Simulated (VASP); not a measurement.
# In3Ga4Sn9 in VASP: further runs

The runs below take In3Ga4Sn9 through single point, with PBE.

All numbers are computed with VASP 6.6.1; they aren't measurements. Logs are shortened: lines on timing, memory, paths and dates and some standing lists are left out, and cuts for length are marked.

## (1) The cell of the first run

The cell holds a disordered packing, 16 atoms: a = 7.677 Å, b = 7.502 Å, c = 7.691 Å, α = 87.14°, β = 92.53°, γ = 84.28°.

## (2) Single point, PBE

The input, INCAR:

```
PREC = Accurate
ENCUT = 400
EDIFF = 1E-6
ISMEAR = -1
SIGMA = 0.0862
LREAL = F
LASPH = T
NELM = 120
ALGO = Normal
ISIF = 2
LWAVE = F
LCHARG = T
GGA = PE
LELF = T
LVHAR = T
ISYM = 0
NBANDS = 122
GGA_COMPAT = F
```

The input, KPOINTS:

```
Automatic mesh
0
Gamma
  1 1 1
  0.25 0.25 0.25
```

The input, POSCAR:

```
In3Ga4Sn9
1.0
    7.6657200000      0.3808630000     -0.1746800000
    0.3808630000      7.4897890000      0.1940520000
   -0.1746800000      0.1940520000      7.6861450000
Sn Ga In
9 4 3
Direct
    0.6391287753      0.1688186619      0.6117759183
    0.5573322979      0.0124318998      0.1594698475
    0.9581458899      0.4876532212      0.5730317137
    0.3706141694      0.7350517600      0.3553954055
    0.7663826547      0.2817069148      0.2987438998
    0.7528634423      0.8140487179      0.8689683065
    0.2270849353      0.7834285521      0.9789241966
    0.9524496891      0.7110109185      0.2356502279
    0.1604006114      0.1444916558      0.1959337072
    0.0165489878      0.5174435535      0.9171514226
    0.2092715592      0.2212790630      0.5012662279
    0.3561896574      0.4155026261      0.0834597960
    0.3748628421      0.0903695220      0.8442065112
    0.3658471266      0.4830808684      0.6877104670
    0.9515476182      0.1657252897      0.8734270579
    0.9829078756      0.9098093664      0.5532876391
```

Potentials or basis: VASP PAW PBE potentials, release 64 (Sn_d, Ga_d, In_d).

Command:

```sh
$ cat potpaw_PBE.64/Sn_d/POTCAR potpaw_PBE.64/Ga_d/POTCAR potpaw_PBE.64/In_d/POTCAR > POTCAR
$ mpirun -np 1 vasp_std > vasp.out
```

OUTCAR:

```text
PREC = Accurate
   ENCUT = 400
   EDIFF = 1E-6
   ISMEAR = -1
   LREAL = F
   LASPH = T
   NELM = 120
   ISIF = 2
   GGA = PE
   ISYM = 0

 ion  position               nearest neighbor table
   1  0.639  0.169  0.612-   5 2.76  13 2.85  15 3.06  14 3.09  16 3.18   6 3.26   3 3.60
   2  0.557  0.012  0.159-  13 2.75   5 2.92   4 3.02   6 3.11   9 3.14  12 3.27   7 3.48   8 3.61

   3  0.958  0.488  0.573-  10 2.69  11 2.73   8 3.01   5 3.08  16 3.19  14 3.21  15 3.26   1 3.60
                             6 3.71
   4  0.371  0.735  0.355-   2 3.02   7 3.04  14 3.11  12 3.27   8 3.33   9 3.46  16 3.57
   5  0.766  0.282  0.299-   1 2.76   2 2.92   3 3.08   9 3.24  16 3.55   8 3.67  15 3.73
   6  0.753  0.814  0.869-  10 2.85   2 3.11  16 3.16   8 3.17  15 3.18   1 3.26   7 3.68   3 3.71
[... 5 lines left out ...]
   9  0.160  0.144  0.196-  11 2.47  12 2.77  15 2.88   2 3.14   5 3.24  13 3.25   7 3.26   4 3.46
                            16 3.58
  10  0.017  0.517  0.917-   3 2.69   7 2.74  15 2.77   6 2.85  12 2.87   8 2.94  14 3.27
  11  0.209  0.221  0.501-   9 2.47   3 2.73  14 2.82  16 3.07
  12  0.356  0.416  0.083-   9 2.77  10 2.87   7 2.90  14 3.07   4 3.27   2 3.27
  13  0.375  0.090  0.844-   2 2.75   7 2.84   1 2.85  14 3.12   9 3.25  15 3.26
  14  0.366  0.483  0.688-  11 2.82  12 3.07   1 3.09   4 3.11  13 3.12   3 3.21  10 3.27   7 3.39

  15  0.952  0.166  0.873-  10 2.77   9 2.88   1 3.06   6 3.18  16 3.20  13 3.26   3 3.26   7 3.43
                             5 3.73
  16  0.983  0.910  0.553-   8 2.94  11 3.07   6 3.16   1 3.18   3 3.19  15 3.20   5 3.55   4 3.57
                             9 3.58   7 3.73

IMPORTANT INFORMATION: All symmetrisations will be switched off!
NOSYMM: (Re-)initialisation of all symmetry stuff for point group C_1.

----------------------------------------------------------------------------------------

                                     Primitive cell

  volume of cell :     439.6392

  direct lattice vectors                    reciprocal lattice vectors
     7.665720000  0.380863000 -0.174680000     0.130857188 -0.006735672  0.003143995
     0.380863000  7.489789000  0.194052000    -0.006735672  0.133949210 -0.003534893
    -0.174680000  0.194052000  7.686145000     0.003143995 -0.003534893  0.130264931

  length of vectors
     7.677163073  7.501976544  7.690578277     0.131068141  0.134165031  0.130350805

  position of ions in fractional coordinates (direct lattice)
     0.639128775  0.168818662  0.611775918
     0.557332298  0.012431900  0.159469847
     0.958145890  0.487653221  0.573031714
     0.370614169  0.735051760  0.355395405
     0.766382655  0.281706915  0.298743900
     0.752863442  0.814048718  0.868968307
[... 8 lines left out ...]
     0.951547618  0.165725290  0.873427058
     0.982907876  0.909809366  0.553287639

[... 75 lines left out ...]
   TEBEG  =    0.0;   TEEND  =   0.0 temperature during run
   PSTRESS=    0.0 pullay stress
   NELECT =     217.0000    total number of electrons
   NUPDOWN=      -1.0000    fix difference up-down
   EMIN   =  10.00;   EMAX   =-10.00  energy-range for DOS
   EFERMI =   0.00;   METHOD = LEGACY
   ISMEAR =    -1;   SIGMA  =   0.09  broadening in eV -4-tet -1-fermi 0-gaus
   EFERMI_NEDOS =   21; number of points for ismear=-14 and -15
   IALGO  =     38    algorithm
   IMIX   =      4    mixing-type and parameters
     AMIX     =   0.40;   BMIX     =  1.00
     AMIX_MAG =   1.60;   BMIX_MAG =  1.00
  volume/ion in A,a.u.               =      27.48       185.43
  Fermi-wavevector in a.u.,A,eV,Ry     =   1.293786  2.444902 22.774567  1.673883
  Thomas-Fermi vector in A             =   2.425410
   LORBIT       =      0    0 simple, 1 ext, 2 COOP (PROOUT), +10 PAW based schemes
   GGA     = PE    functional components
   LHFCALC =     F    Hartree Fock is set to
   AEXX    =    0.0000 exact exchange contribution
   IVDW    =     0    specifies the selected vdW correction
   LEPSILON=     F    determine dielectric tensor
   LRPA    =     F    only Hartree local field effects (RPA)
 non-spin polarized calculation
  energy-cutoff  :      400.00
  volume of cell :      439.64
 maximum number of plane-waves:      7987
 NGX is ok and might be reduce to    50

 number of electron     217.0000014 magnetization

 Free energy of the ion-electron system (eV)
  ---------------------------------------------------
  ext. energy  EPLUGINS =         0.00000000
  ---------------------------------------------------
  free energy    TOTEN  =       -50.55396614 eV

  energy without entropy =      -50.37614406  energy(sigma->0) =      -50.46505510

 E-fermi :   6.2779     XC(G=0):  -9.8090

 val. band max:        6.2752525707   @ k =   0.2500   0.2500   0.2500
 cond. band min:       6.5679621017   @ k =   0.2500   0.2500   0.2500
 fundamental gap:      0.2927095311
 Fermi energy:         6.2779387697

 k-point     1 :       0.2500    0.2500    0.2500
  band No.  band energies     occupation
      1     -15.3698      2.00000
      2     -15.3113      2.00000
      3     -15.3009      2.00000
      4     -15.2985      2.00000
      5     -15.2657      2.00000
      6     -15.2585      2.00000
[... 112 lines left out ...]
    119       8.7878      0.00000
    120       9.0576      0.00000
 [bands above 120 left out]

------------------------ aborting loop because EDIFF is reached ----------------------------------------

  FORCE on cell =-STRESS in cart. coord.  units (eV):
  Direction    XX          YY          ZZ          XY          YZ          ZX
  --------------------------------------------------------------------------------------
  -------------------------------------------------------------------------------------
  Total        4.2275408     16.6239042     11.9366558     -0.7329309      0.9820500     -0.5269083
  in kB       15.4064290     60.5825028     43.5007610     -2.6710203      3.5788854     -1.9202122
  external PRESSURE =      39.8298976 kB  Pullay stress =       0.0000000 kB

 VOLUME and BASIS-vectors are now :
 -----------------------------------------------------------------------------
  energy-cutoff  :      400.00
  volume of cell :      439.64
      direct lattice vectors                 reciprocal lattice vectors
     7.665720000  0.380863000 -0.174680000     0.130857188 -0.006735672  0.003143995
     0.380863000  7.489789000  0.194052000    -0.006735672  0.133949210 -0.003534893
    -0.174680000  0.194052000  7.686145000     0.003143995 -0.003534893  0.130264931

 POSITION                                       TOTAL-FORCE (eV/Angst)
 -----------------------------------------------------------------------------------
      4.85681      1.62655      4.62332        -0.097217     -0.295066      0.920114
      4.24923      0.33633      1.13077         0.332465     -0.696760      0.115121
      7.43051      4.12854      4.33167        -0.294928      0.374927     -0.035179
      3.05890      5.71550      2.80952         0.002165     -0.423799     -0.098432
      5.92998      2.45978      2.21698         0.311207      0.560138     -1.314479
      5.92949      6.55242      6.70547        -0.057268      0.156160      0.097184
[... 8 lines left out ...]
      7.20485      1.77315      6.57923        -0.306366     -0.268782      0.138152
      7.78456      7.29600      4.25751         0.739238      0.227436     -0.531529
 -----------------------------------------------------------------------------------
    total drift:                                0.001519      0.001843      0.001508

  FREE ENERGIE OF THE ION-ELECTRON SYSTEM (eV)
  ---------------------------------------------------
  free  energy   TOTEN  =       -50.5539661414 eV

  energy  without entropy=      -50.3761440646  energy(sigma->0) =      -50.46505510
```

OSZICAR:

```text
N       E                     dE             d eps       ncg     rms          rms(c)
DAV:   1     0.265294438288E+04    0.26529E+04   -0.86180E+04   244   0.244E+03
DAV:   2     0.536167343101E+03   -0.21168E+04   -0.20884E+04   244   0.722E+02
DAV:   3     0.695288933817E+01   -0.52921E+03   -0.51561E+03   262   0.285E+02
DAV:   4    -0.480808275734E+02   -0.55034E+02   -0.53034E+02   270   0.920E+01
DAV:   5    -0.512536387744E+02   -0.31728E+01   -0.31379E+01   304   0.217E+01    0.110E+01
DAV:   6    -0.506134080898E+02    0.64023E+00   -0.25284E+00   304   0.113E+01    0.384E+00
DAV:   7    -0.505538832391E+02    0.59525E-01   -0.11177E+00   312   0.554E+00    0.153E+00
DAV:   8    -0.505510653209E+02    0.28179E-02   -0.16065E-01   296   0.449E+00    0.109E+00
DAV:   9    -0.505527241761E+02   -0.16589E-02   -0.44644E-02   304   0.151E+00    0.536E-01
DAV:  10    -0.505536161761E+02   -0.89200E-03   -0.85688E-03   344   0.104E+00    0.218E-01
DAV:  11    -0.505538952111E+02   -0.27904E-03   -0.31858E-03   376   0.472E-01    0.107E-01
DAV:  12    -0.505539585282E+02   -0.63317E-04   -0.62700E-04   296   0.132E-01    0.424E-02
DAV:  13    -0.505539629264E+02   -0.43982E-05   -0.65554E-05   304   0.781E-02    0.213E-02
DAV:  14    -0.505539653891E+02   -0.24627E-05   -0.18913E-05   312   0.476E-02    0.391E-03
DAV:  15    -0.505539661414E+02   -0.75230E-06   -0.94504E-06   256   0.194E-02
   1 F= -.50553966E+02 E0= -.50465055E+02  d E =-.177822E+00
```

Run time: 77 s. Hardware: 1 thread of Intel Xeon (Emerald Rapids), shared host; peak memory 0.35 GiB.

What came out:

| Property | Result |
| --- | --- |
| Free energy | -50.5540 eV |
| Pressure | 4.0 GPa |
| Largest force | 1.648 eV/Å |
| Band gap on the k mesh | zero (an odd number of electrons rules out a gap without spin polarisation) |

Forces in eV/Å, atoms in the order of the input:
```
Sn  -0.097 -0.295  0.920
Sn   0.332 -0.697  0.115
Sn  -0.295  0.375 -0.035
Sn   0.002 -0.424 -0.098
Sn   0.311  0.560 -1.314
Sn  -0.057  0.156  0.097
Sn   0.186  0.408 -0.431
Sn   0.203  0.255 -0.353
Sn  -0.825 -0.738 -1.007
Ga  -0.003  0.069  0.527
Ga   0.137 -0.373  1.599
Ga   0.277  0.281  0.309
Ga  -0.592  0.236 -0.278
In  -0.013  0.228  0.343
In  -0.306 -0.269  0.138
In   0.739  0.227 -0.532
```

Caveat: the k points lie up to 0.84 Å⁻¹ apart, too coarse for converged energies and pressures of a metal; the atoms stand as in a frame of molecular dynamics; spin-orbit coupling is left out, which moves the levels of the heavy elements.

## (3) Single point, PBE

The input, INCAR:

```
  ALGO = Normal
  EDIFF = 1E-6
  ENCUT = 400
  GGA = PE
  GGA_COMPAT = F
  ISIF = 2
  ISMEAR = -1
  ISYM = 0
  LASPH = T
  LCHARG = F
  LREAL = F
  LWAVE = F
  NBANDS = 122
  NELM = 120
  PREC = Accurate
  SIGMA = 0.05
```

KPOINTS is that of step 2.

The input, POSCAR:

```
In3Ga4Sn9
1.0
    7.6657200000      0.3808630000     -0.1746800000
    0.3808630000      7.4897890000      0.1940520000
   -0.1746800000      0.1940520000      7.6861450000
Sn Ga In
9 4 3
Direct
    0.6076390803      0.1365967895      0.5738133374
    0.5558778138      0.9785344029      0.1527606074
    0.9580101489      0.5321790798      0.5648607719
    0.3817476595      0.7038173987      0.3947943354
    0.7374384959      0.2937273614      0.2502628268
    0.7263526134      0.8347199293      0.7944108786
    0.2321963504      0.7898274956      0.9257400756
    0.9786070413      0.7366958040      0.2093699486
    0.1410336243      0.1259728701      0.2113160064
    1.0078075577      0.5152075503      0.9413329788
    0.1810671778      0.2237032951      0.5492534610
    0.3360331137      0.4521858377      0.1716545418
    0.3557706011      0.1358261837      0.8513165789
    0.3480447848      0.4906747188      0.7185522850
    0.8916097722      0.1798750260      0.9051843657
    1.0095768701      0.9261042836      0.5300117938
```

Potentials or basis: VASP PAW PBE potentials, release 64 (Sn_d, Ga_d, In_d).

Command:

```sh
$ cat potpaw_PBE.64/Sn_d/POTCAR potpaw_PBE.64/Ga_d/POTCAR potpaw_PBE.64/In_d/POTCAR > POTCAR
$ mpirun -np 1 vasp_std > vasp.out
```

It took 87 s on 1 thread of AMD EPYC (Zen 3), shared host; peak memory 0.32 GiB.

It converged, with:

```
Free energy            : -51.4227 eV
Pressure               : 2.8 GPa
Largest force          : 0.922 eV/Å
Band gap on the k mesh : zero (an odd number of electrons rules out a gap without spin polarisation)
```

Forces on the atoms (eV/Å):
```
Sn  -0.166  0.592 -0.202
Sn  -0.461 -0.590 -0.298
Sn  -0.226 -0.268  0.614
Sn   0.076  0.717 -0.437
Sn  -0.232  0.490  0.523
Sn   0.025 -0.561  0.623
Sn   0.055  0.652  0.482
Sn   0.293  0.462 -0.561
Sn   0.397 -0.333 -0.342
Ga  -0.081 -0.441 -0.470
Ga   0.472  0.127 -0.012
Ga  -0.234 -0.754 -0.477
Ga  -0.285 -0.049  0.447
In   0.141 -0.222  0.525
In   0.143  0.159 -0.475
In   0.082  0.017  0.059
```

Stress tensor (GPa, compression positive):
```
-0.19  0.20 -1.22
 0.20  7.32  0.63
-1.22  0.63  1.15
```

Levels at points of the mesh, in eV from the Fermi level:
| k point | band 107 | band 108 | band 109 | band 110 | band 111 | band 112 |
| --- | --- | --- | --- | --- | --- | --- |
| (0.25, 0.25, 0.25) | -0.40 | -0.18 | -0.01 | 0.53 | 0.83 | 1.04 |

Caveat: the k points lie up to 0.84 Å⁻¹ apart, too coarse for converged energies and pressures of a metal; the atoms stand as in a frame of molecular dynamics; spin-orbit coupling is left out, which moves the levels of the heavy elements.

## (4) Single point, PBE

The input, INCAR:

```
SYSTEM = In3Ga4Sn9
PREC = Accurate ; ENCUT = 400
EDIFF = 1E-6 ; ISMEAR = -1
SIGMA = 0.062 ; LREAL = .FALSE.
LASPH = .TRUE. ; NELM = 120
ALGO = Normal ; ISIF = 2
LWAVE = .FALSE. ; LCHARG = .FALSE.
GGA = PE ; ISYM = 0
NBANDS = 122 ; GGA_COMPAT = .FALSE.
```

KPOINTS is that of step 3.

The input, POSCAR:

```
In3Ga4Sn9
1.0
    7.6657200000      0.3808630000     -0.1746800000
    0.3808630000      7.4897890000      0.1940520000
   -0.1746800000      0.1940520000      7.6861450000
Sn Ga In
9 4 3
Direct
    0.6232469624      0.1328953008      0.6153687161
    0.5518503916     -0.0285789332      0.1391626134
    0.9670928911      0.4944059192      0.5681316614
    0.3741364109      0.7287027780      0.3669904636
    0.7477129992      0.2861908793      0.2853332320
    0.7368671322      0.8168352179      0.8612801922
    0.2386479599      0.7687253082      0.9592710445
    0.9595211361      0.6913676777      0.2031356254
    0.1707910548      0.1119133581      0.1912815554
    0.0116708114      0.5372597267      0.9035466196
    0.2223152047      0.2104174201      0.5199755012
    0.3511322268      0.4234605921      0.1110591073
    0.3159941571      0.1282903897      0.8488424109
    0.3695561996      0.5059809612      0.6989625436
    0.9400312319      0.1735815325      0.8839993016
    0.9926468604      0.9135896485      0.5009009920
```

Command:

```sh
$ cat potpaw_PBE.64/Sn_d/POTCAR potpaw_PBE.64/Ga_d/POTCAR potpaw_PBE.64/In_d/POTCAR > POTCAR
$ mpirun -np 1 vasp_std > vasp.out
```

Run time: 2.3 min. Hardware: 1 thread of Intel Xeon 8481C, shared host; peak memory 0.35 GiB.

The run converged. Its results:

```
Free energy            : -51.1144 eV
Pressure               : 3.4 GPa
Largest force          : 1.322 eV/Å
Band gap on the k mesh : zero (an odd number of electrons rules out a gap without spin polarisation)
```

Forces on the atoms (eV/Å):
```
Sn  -0.014 -0.067  0.242
Sn   0.093  0.384  0.311
Sn  -0.101  0.021 -0.394
Sn  -0.132 -0.495 -0.514
Sn   0.184 -0.109 -0.586
Sn   0.066  0.132 -0.819
Sn   0.439  1.234 -0.175
Sn   0.269  0.208  0.179
Sn  -0.559  0.047  0.504
Ga  -0.271 -1.050  0.035
Ga  -0.215  0.090  0.166
Ga   0.166 -0.332  0.433
Ga   0.551  0.288  0.104
In   0.053 -0.556  0.191
In  -0.735 -0.017  0.081
In   0.206  0.222  0.240
```

Stress tensor (GPa, compression positive):
```
 1.04 -0.49 -1.24
-0.49  5.71  0.72
-1.24  0.72  3.53
```

Levels at points of the mesh, in eV from the Fermi level:
```
           k point  band 106  band 107  band 108  band 109  band 110  band 111  band 112  band 113
(0.25, 0.25, 0.25)     -0.63     -0.54     -0.36      0.00      0.39      0.66      0.95      1.20
```

Caveat: the k points lie up to 0.84 Å⁻¹ apart, too coarse for converged energies and pressures of a metal; the atoms stand as in a frame of molecular dynamics; spin-orbit coupling is left out, which moves the levels of the heavy elements.

## (5) The runs side by side

```tsv
cell	smearing	gap on the mesh (eV)	pressure (GPa)	largest force (eV/Å)
as given, atomic positions A	fermi-dirac 0.0862 eV	none	4.0	1.65
as given, atomic positions B	fermi-dirac 0.05 eV	none	2.8	0.92
as given, atomic positions C	fermi-dirac 0.062 eV	none	3.4	1.32
```

Alike in all rows: task single point; level PBE; potentials or basis VASP PAW PBE potentials, release 64 (Sn_d, Ga_d, In_d); no spin polarisation; k mesh 1 × 1 × 1, shifted; cutoff (eV) 400.

Caveats: all runs use coarse meshes; the atoms stand as in a frame of molecular dynamics; spin-orbit coupling is left out, which moves the levels of the heavy elements.

Total energies depend on the potentials used, so only differences within one code and one set of settings carry meaning.

The gap in the log of VASP goes by the Fermi energy; the results here count the filled bands.